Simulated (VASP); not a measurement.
Input of a VASP 6.6.1 run:

Contents of INCAR:

```
PREC     = Accurate       # precision mode
ENCUT    = 600            # plane-wave cutoff, eV
EDIFF    = 1E-6           # SCF threshold, eV
ISMEAR   = -1             # smearing method
SIGMA    = 0.1            # smearing width, eV
LREAL    = False          # projectors in reciprocal space
LASPH    = True           # aspherical terms in the spheres
NELM     = 120            # most SCF steps
ALGO     = Normal         # electronic algorithm
ISIF     = 2              # what is computed and relaxed
LWAVE    = False          # write WAVECAR
LCHARG   = True           # write CHGCAR
GGA      = CA             # functional
LELF     = True           # ELF
LVHAR    = True         
NBANDS   = 14             # bands
GGA_COMPAT= False
```

KPOINTS

```
Automatic mesh
0
Gamma
  18 18 18
```

POSCAR

```
Co
1.0
    0.0000000000      1.6648013056      1.6648013056
    1.6648013056      0.0000000000      1.6648013056
    1.6648013056      1.6648013056      0.0000000000
Co
1
Direct
    0.0000000000      0.0000000000      0.0000000000
```

Potentials or basis: VASP PAW LDA potentials, release 64 (Co_sv).

Command:

```bash
$ cat potpaw_LDA.64/Co_sv/POTCAR > POTCAR
$ mpirun -np 1 vasp_std > vasp.out
```

Problem. What does it give for the pressure?

Solution. 10.6 GPa.

Caveat: the run has no spin polarisation. Spin polarisation is off, so any magnetic state and its effect on volume and gap are missing.

Timing: the LDA single point behind this needed 19 s of wall time on one MPI rank of Intel Xeon Platinum 8488C (Sapphire Rapids). The host was shared with other jobs.
